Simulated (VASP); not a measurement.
Input of a VASP 6.6.1 run:

File INCAR:

```
PREC = Accurate ; ENCUT = 600
EDIFF = 1E-7 ; ISMEAR = 0
SIGMA = 0.01 ; LREAL = False
LASPH = True ; NELM = 120
ALGO = Normal ; ISIF = 3
LWAVE = False ; LCHARG = False
GGA = PE ; IBRION = 2
NSW = 80 ; EDIFFG = -0.01
GGA_COMPAT = False ; NELMIN = 4
```

The input KPOINTS:

```
Automatic mesh
0
Gamma
  6 6 4
```

Contents of POSCAR:

```
ZnO
1.0
    1.6250000000     -2.8145825623      0.0000000000
    1.6250000000      2.8145825623      0.0000000000
    0.0000000000      0.0000000000      5.2070000000
Zn O
2 2
Direct
    0.3333333333      0.6666666667      0.0000000000
    0.6666666667      0.3333333333      0.5000000000
    0.3333333333      0.6666666667      0.3820000000
    0.6666666667      0.3333333333      0.8820000000
```

Potentials or basis: VASP PAW PBE potentials, release 64 (Zn, O).

Command:

```console
$ cat potpaw_PBE.64/Zn/POTCAR potpaw_PBE.64/O/POTCAR > POTCAR
$ mpirun -np 1 vasp_std > vasp.out
```

(1) Predict the relaxed volume.

(2) Predict the space group after relaxing (to 0.1 Å).

(3) What does it give for the relaxed cell?

(4) What does it give for the band gap on the k mesh?

Results:

(1) 12.40 Å³/atom.

(2) P6_3mc (No. 186).

(3) a = 3.286 Å, b = 3.286 Å, c = 5.302 Å, α = 90.00°, β = 90.00°, γ = 120.00°.

(4) 0.72 eV.

Caveat: semilocal functionals underestimate gaps, and a narrow one can read as zero.

The PBE cell relaxation behind this (4 atoms in its input) needed 2.7 min of wall time on one MPI rank of Intel Xeon 8481C. The host was shared with other jobs, which can slow a run.
